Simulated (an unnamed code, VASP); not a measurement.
## SnO in VASP and in the unnamed code

INCAR

```
ALGO = Normal ; DIPOL = 0.5 0.5 0.347
EDIFF = 1E-6 ; ENCUT = 520
GGA = PE ; GGA_COMPAT = F
IDIPOL = 3 ; ISIF = 2
ISMEAR = 0 ; IVDW = 12
LASPH = T ; LCHARG = F
LDIPOL = T ; LREAL = F
LWAVE = F ; NBANDS = 50
NELM = 120 ; NELMDL = -8
PREC = Accurate ; SIGMA = 0.05
```

KPOINTS

```
k-points
0
Gamma
  7 7 1
```

Contents of POSCAR:

```
SnO
1.0
    4.7229739065      0.0000000000      0.0000000000
    0.0000000000      4.7229739065      0.0000000000
    0.0000000000      0.0000000000     18.9549595377
Sn O
4 4
Direct
    0.0000000000      0.0000000000      0.2565945802
    0.5000000000      0.5000000000      0.2565945802
   -0.5000000000      0.9000000000      0.4374169007
    0.0000000000      1.4000000000      0.4374169007
    0.0000000000      0.5000000000      0.2757842747
    0.5000000000      0.0000000000      0.2374048856
   -0.5000000000      1.4000000000      0.4566065953
    0.0000000000      0.9000000000      0.4182272061
```

Input for the unnamed code:

```yaml
crystal:
  lattice:
    - [4.7229721006, 0.0, 0.0]
    - [0.0, 4.7229721006, 0.0]
    - [0.0, 0.0, 18.9549999963]
  atoms:
    - { symbol: Sn, position: [0.0, 0.0, 0.2565945661] }
    - { symbol: Sn, position: [0.5, 0.5, 0.2565945661] }
    - { symbol: O, position: [0.0, 0.5, 0.2757847533] }
    - { symbol: O, position: [0.5, 0.0, 0.2374043788] }
    - { symbol: Sn, position: [-0.5, 0.9, 0.4374175679] }
    - { symbol: Sn, position: [0.0, 1.4, 0.4374175679] }
    - { symbol: O, position: [-0.5, 1.4, 0.4566077551] }
    - { symbol: O, position: [0.0, 0.9, 0.4182273806] }
basis:
  ecutwfc: 420
kpoints:
  mp_grid: { grid: [7, 7, 1] }
hamiltonian:
  xc: pbe
  pseudopotentials: { kind: paw, paw: { folder: soft_1 } }
  dispersion: d3bj
scf:
  occupations: { method: gaussian, width: 0.05 }
output:
  forces: true
  eigenvalues: true
efield:
  axis: 3
  dipole_correction: true
  ramp_width: 0.04
```

Alike in both runs: task single point; functional PBE; dispersion D3(BJ); k mesh 7 × 7 × 1; occupations gaussian, width 0.05 eV; no spin polarisation.

|  | VASP | unnamed code |
| --- | --- | --- |
| version | VASP 6.6.1 | unnamed code |
| potentials or method | VASP PAW PBE potentials, release 64 (Sn_d, O) | scalar-relativistic, plane waves, PAW |
| plane-wave cutoff (eV) | 520 | 420 |
| valence electrons in the cell | 80 | 80 |

|  | VASP | unnamed code | unnamed code less VASP |
| --- | --- | --- | --- |
| gap on the k mesh at the Fermi level (eV) | 0.10 | 0.11 | +0.004 |
| least direct gap on the mesh (eV) | 0.15 | 0.15 | +0.001 |
| rms of the force components (eV/Å) | 0.131 | 0.131 | 0.0000 |

How long it took:

- unnamed code: 25 s of wall time on 1 thread of an Arm Neoverse V2, started by `dft run input.yaml --threads 1 --pin off --max-ram 3072MiB --backend cpu --events-out ev --progress --plain --runs-dir out`.

Each time is that of a single run on a host shared with other jobs, which can slow it. A time includes anything else that the run computed. The unnamed code was a development build. These times show the scale of the cost.
